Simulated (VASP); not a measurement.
# K (P-1) in VASP: single point with PBEsol

Aim: the single point of K with PBEsol.

All numbers are computed with VASP 6.6.1; they aren't measurements. Logs are shortened: lines on timing, memory, paths and dates and some standing lists are left out, and cuts for length are marked.

## Step 1: The cell of the first run

The typed cell holds 2 atoms: a = 4.747 Å, b = 4.747 Å, c = 7.851 Å, α = 88.98°, β = 90.64°, γ = 119.61°.

## Step 2: Single point, PBEsol (atoms moved at random and the cell strained at random)

Input file INCAR:

```
SYSTEM = K
PREC = Accurate ; ENCUT = 520
EDIFF = 1E-7 ; ISMEAR = 0
SIGMA = 0.1 ; LREAL = .FALSE.
LASPH = .TRUE. ; NELM = 60
ALGO = Fast ; ISIF = 2
LWAVE = .FALSE. ; LCHARG = .FALSE.
GGA = PS ; NBANDS = 16
```

Input file KPOINTS:

```
regular mesh
0
G
  10 10 6
  0 0 0
```

Input file POSCAR:

```
K
1.0
    2.3875852949     -4.1026745184     -0.0262623644
    2.3872614861      4.1024794814      0.0423041566
    0.0257008155      0.0661659291      7.8505445281
K
2
Direct
    0.8177656453      0.1722383020      0.2497721395
    0.1822343547      0.8277616980      0.7502278605
```

Potentials or basis: VASP PAW PBE potentials, release 64 (K_sv).

Command:

```sh
$ cat potpaw_PBE.64/K_sv/POTCAR > POTCAR
$ mpirun -np 1 vasp_std > vasp.out
```

OUTCAR:

```text
SYSTEM = K
   PREC = Accurate
   ENCUT = 520
   EDIFF = 1E-7
   ISMEAR = 0
   LREAL = .FALSE.
   LASPH = .TRUE.
   NELM = 60
   ISIF = 2
   GGA = PS

 ion  position               nearest neighbor table
   1  0.818  0.172  0.250-
   2  0.182  0.828  0.750-

  LATTYP: Found a triclinic cell.
 ALAT       =     4.7466983199
 B/A-ratio  =     1.0059357917
 C/A-ratio  =     1.6539634271
 COS(alpha) =     0.0066327548
 COS(beta)  =     0.0178424069
 COS(gamma) =     0.5029227486

  Lattice vectors:

 A1 = (  -2.3872614861,  -4.1024794814,  -0.0423041566)
 A2 = (  -4.7748467810,   0.0001950370,  -0.0160417922)
 A3 = (  -0.0257008155,  -0.0661659291,  -7.8505445281)

Analysis of symmetry for initial positions (statically):
=====================================================================
 Subroutine PRICEL returns:
 Original cell was already a primitive cell.

 Routine SETGRP: Setting up the symmetry group for a
 triclinic supercell.

 Subroutine GETGRP returns: Found  2 space group operations
 (whereof  2 operations were pure point group operations)
 out of a pool of  2 trial point group operations.

The static configuration has the point symmetry S_2 .

Analysis of symmetry for dynamics (positions and initial velocities):
=====================================================================
 Subroutine PRICEL returns:
 Original cell was already a primitive cell.

 Routine SETGRP: Setting up the symmetry group for a
 triclinic supercell.

 Subroutine GETGRP returns: Found  2 space group operations
 (whereof  2 operations were pure point group operations)
 out of a pool of  2 trial point group operations.

The dynamic configuration has the point symmetry S_2 .

 Subroutine INISYM returns: Found  2 space group operations
 (whereof  2 operations are pure point group operations),
 and found     1 'primitive' translations

----------------------------------------------------------------------------------------

                                     Primitive cell

  volume of cell :     153.7732

  direct lattice vectors                    reciprocal lattice vectors
     2.387585295 -4.102674518 -0.026262364     0.209424679 -0.121869206  0.000341531
     2.387261486  4.102479481  0.042304157     0.209441538  0.121897197 -0.001713035
     0.025700816  0.066165929  7.850544528    -0.000428029 -0.001064554  0.127390073

  length of vectors
     4.746913888  4.746698320  7.850865420     0.242303355  0.242337820  0.127395240

  position of ions in fractional coordinates (direct lattice)
     0.817765645  0.172238302  0.249772140
     0.182234355  0.827761698  0.750227860

  ion indices of the primitive-cell ions
   primitive index   ion index
                 1           1
                 2           2

----------------------------------------------------------------------------------------

 KPOINTS: regular mesh

Automatic generation of k-mesh.
 Grid dimensions read from file:
 generate k-points for:   10   10    6

 Generating k-lattice:

  Cartesian coordinates                     Fractional coordinates (reciprocal lattice)
     0.020942468 -0.012186921  0.000034153     0.100000000  0.000000000  0.000000000
     0.020944154  0.012189720 -0.000171304     0.000000000  0.100000000 -0.000000000
    -0.000071338 -0.000177426  0.021231679    -0.000000000  0.000000000  0.166666667

  Length of vectors
     0.024230336  0.024233782  0.021232540

  Shift w.r.t. Gamma in fractional coordinates (k-lattice)
     0.000000000  0.000000000  0.000000000

 Subroutine IBZKPT returns following result:
 ===========================================

 Found    304 irreducible k-points:

 Following reciprocal coordinates:
            Coordinates               Weight
  0.000000  0.000000  0.000000      1.000000
  0.100000 -0.000000  0.000000      2.000000
  0.200000 -0.000000  0.000000      2.000000
  0.300000 -0.000000  0.000000      2.000000
  0.400000 -0.000000  0.000000      2.000000
  0.500000 -0.000000  0.000000      1.000000
[... 16 lines left out ...]
 -0.400000  0.200000 -0.000000      2.000000
 -0.300000  0.200000 -0.000000      2.000000
 [... further k-points ...]
   k-points           NKPTS =    304   k-points in BZ     NKDIM =    304   number of bands    NBANDS=     16
   number of dos      NEDOS =    301   number of ions     NIONS =      2
   total plane-waves  NPLWV =  77760
   dimension x,y,z NGX =    36 NGY =   36 NGZ =   60
   dimension x,y,z NGXF=    72 NGYF=   72 NGZF=  120
   ions per type =               2
   NGX,Y,Z   is equivalent  to a cutoff of  12.61, 12.61, 12.71 a.u.
   NGXF,Y,Z  is equivalent  to a cutoff of  25.22, 25.22, 25.41 a.u.
 SYSTEM =  K
   PREC   = accura    normal or accurate (medium, high low for compatibility)
   ISTART =      0    job   : 0-new  1-cont  2-samecut
   ICHARG =      2    charge: 1-file 2-atom 10-const
   ISPIN  =      1    spin polarized calculation?
   LNONCOLLINEAR =      F non collinear calculations
   LSORBIT =      F    spin-orbit coupling
   LASPH  =      T    aspherical Exc in radial PAW
   ENCUT  =  520.0 eV  38.22 Ry    6.18 a.u.   8.83  8.83 14.60*2*pi/ulx,y,z
   NELM   =     60;   NELMIN=  2; NELMDL= -5     # of ELM steps
   EDIFF  = 0.1E-06   stopping-criterion for ELM
   LREAL  =      F    real-space projection
   EDIFFG = 0.1E-05   stopping-criterion for IOM
   NSW    =      0    number of steps for IOM
   IBRION =     -1    ionic relax: 0-MD 1-quasi-New 2-CG
   NFREE  =      0    steps in history (QN), initial steepest desc. (CG)
   ISIF   =      2    stress and relaxation
   ISYM   =      2    0-nonsym 1-usesym 2-fastsym
   POTIM  = 0.5000    time-step for ionic-motion
   TEBEG  =    0.0;   TEEND  =   0.0 temperature during run
   PSTRESS=    0.0 pullay stress
   NELECT =      18.0000    total number of electrons
   NUPDOWN=      -1.0000    fix difference up-down
   EMIN   =  10.00;   EMAX   =-10.00  energy-range for DOS
   EFERMI =   0.00;   METHOD = LEGACY
   ISMEAR =     0;   SIGMA  =   0.10  broadening in eV -4-tet -1-fermi 0-gaus
   EFERMI_NEDOS =   21; number of points for ismear=-14 and -15
   IALGO  =     68    algorithm
   IMIX   =      4    mixing-type and parameters
     AMIX     =   0.40;   BMIX     =  1.00
     AMIX_MAG =   1.60;   BMIX_MAG =  1.00
  volume/ion in A,a.u.               =      76.89       518.86
  Fermi-wavevector in a.u.,A,eV,Ry     =   0.800827  1.513344  8.725745  0.641324
  Thomas-Fermi vector in A             =   1.908197
   LORBIT       =      0    0 simple, 1 ext, 2 COOP (PROOUT), +10 PAW based schemes
   GGA     = PS    functional components
   LHFCALC =     F    Hartree Fock is set to
   AEXX    =    0.0000 exact exchange contribution
   IVDW    =     0    specifies the selected vdW correction
   LEPSILON=     F    determine dielectric tensor
   LRPA    =     F    only Hartree local field effects (RPA)
 non-spin polarized calculation
 RMM-DIIS sequential band-by-band and
 Gauss-broadening in eV      SIGMA  =   0.10
  energy-cutoff  :      520.00
  volume of cell :      153.77
 maximum number of plane-waves:      4164
   NGX = 17   NGY = 17   NGZ = 29

 number of electron      17.9999998 magnetization

 Free energy of the ion-electron system (eV)
  ---------------------------------------------------
  ext. energy  EPLUGINS =         0.00000000
  ---------------------------------------------------
  free energy    TOTEN  =        -2.26207439 eV

  energy without entropy =       -2.25428024  energy(sigma->0) =       -2.25817731

 E-fermi :  -0.2740     XC(G=0):  -5.5867

 val. band max:       -0.2776969553   @ k =   0.2000   0.5000   0.3333
 cond. band min:      -0.2733236737   @ k =   0.0000   0.4000   0.5000
 fundamental gap:      0.0043732816
 Fermi energy:        -0.2740146701

 k-point     1 :       0.0000    0.0000    0.0000
  band No.  band energies     occupation
      1     -32.2775      2.00000
      2     -32.2746      2.00000
      3     -15.8471      2.00000
      4     -15.8003      2.00000
      5     -15.7964      2.00000
      6     -15.7909      2.00000
[... 8 lines left out ...]
     15       4.1618      0.00000
     16       4.2207      0.00000

 k-point     2 :       0.1000   -0.0000    0.0000
  band No.  band energies     occupation
      1     -32.2773      2.00000
      2     -32.2745      2.00000
      3     -15.8452      2.00000
      4     -15.8042      2.00000
      5     -15.7982      2.00000
      6     -15.7953      2.00000
[... 8 lines left out ...]
     15       4.0874      0.00000
     16       4.3010      0.00000

 k-point     3 :       0.2000   -0.0000    0.0000
  band No.  band energies     occupation
      1     -32.2765      2.00000
      2     -32.2742      2.00000
      3     -15.8399      2.00000
      4     -15.8150      2.00000
      5     -15.8069      2.00000
      6     -15.8018      2.00000
[... 8 lines left out ...]
     15       4.0133      0.00000
     16       4.2405      0.00000

 k-point     4 :       0.3000   -0.0000    0.0000
  band No.  band energies     occupation
      1     -32.2756      2.00000
      2     -32.2738      2.00000
      3     -15.8322      2.00000
      4     -15.8286      2.00000
      5     -15.8209      2.00000
      6     -15.8061      2.00000
[... 8 lines left out ...]
     15       3.9924      0.00000
     16       4.2202      0.00000
[... 324 lines left out ...]
 k-point    22 :       0.5000    0.2000    0.0000
  band No.  band energies     occupation
      1     -32.2744      2.00000
      2     -32.2735      2.00000
      3     -15.8364      2.00000
      4     -15.8309      2.00000
      5     -15.8222      2.00000
      6     -15.8162      2.00000
[... 8 lines left out ...]
     15       3.0484      0.00000
     16       3.7595      0.00000

 k-point    23 :      -0.4000    0.2000   -0.0000
  band No.  band energies     occupation
      1     -32.2752      2.00000
      2     -32.2735      2.00000
      3     -15.8300      2.00000
      4     -15.8282      2.00000
      5     -15.8273      2.00000
      6     -15.8104      2.00000
[... 8 lines left out ...]
     15       3.2513      0.00000
     16       4.1160      0.00000

 k-point    24 :      -0.3000    0.2000   -0.0000
  band No.  band energies     occupation
      1     -32.2760      2.00000
      2     -32.2738      2.00000
      3     -15.8365      2.00000
      4     -15.8206      2.00000
      5     -15.8171      2.00000
      6     -15.8061      2.00000
[... 8 lines left out ...]
     15       3.7978      0.00000
     16       4.1480      0.00000

 [... further k-points ...]

------------------------ aborting loop because EDIFF is reached ----------------------------------------

  FORCE on cell =-STRESS in cart. coord.  units (eV):
  Direction    XX          YY          ZZ          XY          YZ          ZX
  --------------------------------------------------------------------------------------
  -------------------------------------------------------------------------------------
  Total       -0.1933840     -0.2442712     -0.3005201     -0.0096993     -0.0153096     -0.0081638
  in kB       -2.0148864     -2.5450843     -3.1311472     -0.1010582     -0.1595122     -0.0850595
  external PRESSURE =      -2.5637060 kB  Pullay stress =       0.0000000 kB

 VOLUME and BASIS-vectors are now :
 -----------------------------------------------------------------------------
  energy-cutoff  :      520.00
  volume of cell :      153.77
      direct lattice vectors                 reciprocal lattice vectors
     2.387585295 -4.102674518 -0.026262364     0.209424679 -0.121869206  0.000341531
     2.387261486  4.102479481  0.042304157     0.209441538  0.121897197 -0.001713035
     0.025700816  0.066165929  7.850544528    -0.000428029 -0.001064554  0.127390073

 POSITION                                       TOTAL-FORCE (eV/Angst)
 -----------------------------------------------------------------------------------
      2.37008     -2.63190      1.94666         0.003515     -0.007793      0.001789
      2.43047      2.69787      5.91993        -0.003515      0.007793     -0.001789
 -----------------------------------------------------------------------------------
    total drift:                                0.000000      0.000000     -0.000000

  FREE ENERGIE OF THE ION-ELECTRON SYSTEM (eV)
  ---------------------------------------------------
  free  energy   TOTEN  =        -2.2620743922 eV

  energy  without entropy=       -2.2542802370  energy(sigma->0) =       -2.25817731
```

It took 9.4 min on 1 thread of Intel Xeon Platinum 8375C at 2.90GHz (Ice Lake), shared host; peak memory 0.7 GiB.

Results:

```
Free energy            : -2.2621 eV
Pressure               : -0.3 GPa
Largest force          : 0.009 eV/Å
Band gap on the k mesh : zero (bands 9 and 10 overlap by 2.31 eV)
```

Forces on the atoms (eV/Å):
```
K    0.004 -0.008  0.002
K   -0.004  0.008 -0.002
```

Stress tensor (GPa, compression positive):
```
-0.20 -0.01 -0.01
-0.01 -0.25 -0.02
-0.01 -0.02 -0.31
```

Caveat: the cell differs from its parent crystal (atoms moved at random and the cell strained at random); the PAW data sets were made with another functional, which shifts forces and pressure a little.
